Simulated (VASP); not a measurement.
# C in VASP: single point with PBEsol+D3(BJ)

Aim: the single point of C with PBEsol+D3(BJ).

Everything below comes from runs of VASP 6.6.1. Logs are shortened: lines on timing, memory, paths and dates and some standing lists are left out, and cuts for length are marked.

## 1. The cell of the first run

The cell holds a slab with vacuum, 2 atoms: a = 2.458 Å, b = 2.458 Å, c = 20.953 Å, α = 90.00°, β = 90.00°, γ = 120.00°.

## 2. Single point, PBEsol+D3(BJ)

Input file INCAR:

```
SYSTEM = C
  PREC = Accurate
  ENCUT = 520
  EDIFF = 1E-6
  ISMEAR = 0
  SIGMA = 0.04
  LREAL = .FALSE.
  LASPH = .TRUE.
  NELM = 120
  ALGO = Normal
  ISIF = 2
  LWAVE = .FALSE.
  LCHARG = .FALSE.
  LDIPOL = .TRUE.
  IDIPOL = 3
  DIPOL = 0.5 0.5 0.673
  GGA = PS
  IVDW = 12
  NBANDS = 11
  GGA_COMPAT = .FALSE.
  NELMDL = -8
```

Input file KPOINTS:

```
Automatic mesh
0
G
  15 15 1
  0 0 0
```

Input file POSCAR:

```
C
1.0
    2.4583702588      0.0000000000      0.0000000000
   -1.2291851294      2.1290110960      0.0000000000
    0.0000000000      0.0000000000     20.9526120466
C
2
Direct
    0.3333333333      0.6666666667      0.6731352535
    1.0000000000      0.0000000000      0.6731983382
```

Potentials or basis: VASP PAW PBE potentials, release 64 (C).

Launch:

```console
> cat potpaw_PBE.64/C/POTCAR > POTCAR
> mpirun -np 1 vasp_std > vasp.out
```

OUTCAR:

```text
SYSTEM = C
   PREC = Accurate
   ENCUT = 520
   EDIFF = 1E-6
   ISMEAR = 0
   LREAL = .FALSE.
   LASPH = .TRUE.
   NELM = 120
   ISIF = 2
   GGA = PS
   IVDW = 12
   NELMDL = -8
 IVDW          = 12

 ion  position               nearest neighbor table
   1  0.333  0.667  0.673-   2 1.42   2 1.42   2 1.42
   2  0.000  0.000  0.673-   1 1.42   1 1.42   1 1.42

  LATTYP: Found a hexagonal cell.
 ALAT       =     2.4583702588
 C/A-ratio  =     8.5229684062

  Lattice vectors:

 A1 = (   2.4583702588,   0.0000000000,   0.0000000000)
 A2 = (  -1.2291851294,   2.1290110960,   0.0000000000)
 A3 = (   0.0000000000,   0.0000000000,  20.9526120466)

Analysis of symmetry for initial positions (statically):
=====================================================================
 Subroutine PRICEL returns:
 Original cell was already a primitive cell.

 Routine SETGRP: Setting up the symmetry group for a
 hexagonal supercell.

 Subroutine GETGRP returns: Found 12 space group operations
 (whereof  6 operations were pure point group operations)
 out of a pool of 24 trial point group operations.

The static configuration has the point symmetry C_3v.
 The point group associated with its full space group is D_3d.

Analysis of symmetry for dynamics (positions and initial velocities):
=====================================================================
 Subroutine PRICEL returns:
 Original cell was already a primitive cell.

 Routine SETGRP: Setting up the symmetry group for a
 hexagonal supercell.

 Subroutine GETGRP returns: Found 12 space group operations
 (whereof  6 operations were pure point group operations)
 out of a pool of 24 trial point group operations.

The dynamic configuration has the point symmetry C_3v.
 The point group associated with its full space group is D_3d.

 Subroutine INISYM returns: Found 12 space group operations
 (whereof  6 operations are pure point group operations),
 and found     1 'primitive' translations

----------------------------------------------------------------------------------------

                                     Primitive cell

  volume of cell :     109.6638

  direct lattice vectors                    reciprocal lattice vectors
     2.458370259  0.000000000  0.000000000     0.406773551  0.234850819  0.000000000
    -1.229185129  2.129011096  0.000000000     0.000000000  0.469701638  0.000000000
[... 99 lines left out ...]
   EFERMI =   0.00;   METHOD = LEGACY
   ISMEAR =     0;   SIGMA  =   0.04  broadening in eV -4-tet -1-fermi 0-gaus
   EFERMI_NEDOS =   21; number of points for ismear=-14 and -15
   IALGO  =     38    algorithm
   IMIX   =      4    mixing-type and parameters
     AMIX     =   0.40;   BMIX     =  1.00
     AMIX_MAG =   1.60;   BMIX_MAG =  1.00
  volume/ion in A,a.u.               =      54.83       370.02
  Fermi-wavevector in a.u.,A,eV,Ry     =   0.684043  1.292655  6.366376  0.467915
  Thomas-Fermi vector in A             =   1.763582
   LORBIT       =      0    0 simple, 1 ext, 2 COOP (PROOUT), +10 PAW based schemes
   GGA     = PS    functional components
   LHFCALC =     F    Hartree Fock is set to
   AEXX    =    0.0000 exact exchange contribution
   IVDW    =    12    specifies the selected vdW correction
   LEPSILON=     F    determine dielectric tensor
   LRPA    =     F    only Hartree local field effects (RPA)
 non-spin polarized calculation
 Gauss-broadening in eV      SIGMA  =   0.04
  energy-cutoff  :      520.00
  volume of cell :      109.66
 maximum number of plane-waves:      2990
   NGX =  9   NGY =  9   NGZ = 77

 dipolmoment           0.000000      0.000000      0.000005 electrons x Angstroem

 number of electron       7.9999998 magnetization

 dipolmoment           0.000000      0.000000     -0.000004 electrons x Angstroem

 Free energy of the ion-electron system (eV)
  ---------------------------------------------------
  ext. energy  EPLUGINS =         0.00000000
  ---------------------------------------------------
  free energy    TOTEN  =       -19.28057636 eV

  energy without entropy =      -19.28017516  energy(sigma->0) =      -19.28037576

 E-fermi :  -2.8612     XC(G=0):  -2.0899

 val. band max:       -2.8612024271   @ k =   0.3333   0.3333   0.0000
 cond. band min:      -2.8612021450   @ k =   0.3333   0.3333   0.0000
 fundamental gap:      0.0000002821
 Fermi energy:        -2.8612022860

 k-point     1 :       0.0000    0.0000    0.0000
  band No.  band energies     occupation
      1     -22.4199      2.00000
      2     -10.5727      2.00000
      3      -5.8639      2.00000
      4      -5.8639      2.00000
      5       0.5183      0.00000
      6       1.3210      0.00000
      7       1.4883      0.00000
      8       2.4078      0.00000
      9       2.7929      0.00000
     10       4.8536      0.00000
     11       5.4821      0.00000
[... 309 lines left out ...]
 k-point    24 :       0.4000    0.2000    0.0000
  band No.  band energies     occupation
      1     -16.4955      2.00000
      2     -15.5803      2.00000
      3     -11.7433      2.00000
      4      -4.3763      2.00000
      5      -1.5642      0.00000
      6       8.0329      0.00000
      7       8.4480      0.00000
      8       9.1836      0.00000
      9       9.3948      0.00000
     10      10.4670      0.00000
     11      10.7447      0.00000

 [... further k-points ...]

------------------------ aborting loop because EDIFF is reached ----------------------------------------

 vacuum level on the upper side and lower side of the slab       (xc-potential included)        -0.248        -0.258

 Edisp (eV)   -0.09826

 E8    (eV) :    -0.0506

  FORCE on cell =-STRESS in cart. coord.  units (eV):
  Direction    XX          YY          ZZ          XY          YZ          ZX
  --------------------------------------------------------------------------------------
  -------------------------------------------------------------------------------------
  Total       0.12509     0.12509    -0.01047     0.00000     0.00000    -0.00000
  in kB       1.82754     1.82754    -0.15296     0.00000     0.00000    -0.00000
  external pressure =        1.17 kB  Pullay stress =        0.00 kB

 VOLUME and BASIS-vectors are now :
 -----------------------------------------------------------------------------
  energy-cutoff  :      520.00
  volume of cell :      109.66
      direct lattice vectors                 reciprocal lattice vectors
     2.458370259  0.000000000  0.000000000     0.406773551  0.234850819  0.000000000
    -1.229185129  2.129011096  0.000000000     0.000000000  0.469701638  0.000000000
     0.000000000  0.000000000 20.952612047     0.000000000  0.000000000  0.047726746

 POSITION                                       TOTAL-FORCE (eV/Angst)
 -----------------------------------------------------------------------------------
     -0.00000      1.41934     14.10394         0.000000     -0.000000      0.022349
      0.00000      0.00000     14.10526        -0.000000      0.000000     -0.022349
 -----------------------------------------------------------------------------------
    total drift:                                0.000000     -0.000000     -0.000042

  FREE ENERGIE OF THE ION-ELECTRON SYSTEM (eV)
  ---------------------------------------------------
  free  energy   TOTEN  =       -19.3788347628 eV

  energy  without entropy=      -19.3784335614  energy(sigma->0) =      -19.37863416

 vacuum level on the upper side and lower side of the slab         1.219         1.219
```

stdout:

```text
POSCAR found type information on POSCAR C
 POSCAR found :  1 types and       2 ions
 scaLAPACK will be used
 -----------------------------------------------------------------------------
|                                                                             |
|                                                                             |
|     You enforced a specific xc type in the INCAR file but a different       |
|     I HOPE YOU KNOW WHAT YOU ARE DOING!                                     |
|                                                                             |
 -----------------------------------------------------------------------------

 LDA part: xc-table for (Slater+PW92), standard interpolation
 POSCAR, INCAR and KPOINTS ok, starting setup
 FFT: planning ... GRIDC
 FFT: planning ... GRID_SOFT
 FFT: planning ... GRID
 WAVECAR not read
 entering main loop
```

Run time: 45 s. Hardware: 1 thread of Intel Xeon 8481C, shared host; peak memory 0.22 GiB.

What came out:

- Free energy: -19.3788 eV
- Largest force: 0.022 eV/Å
- Band gap on the k mesh: zero (filled and empty bands touch)
- Dispersion energy per atom: -0.049 eV

Forces in eV/Å, atoms in the order of the input:
```
C    0.000  0.000  0.022
C    0.000  0.000 -0.022
```

Caveat: the PAW data sets were made with another functional, which shifts forces and pressure a little.
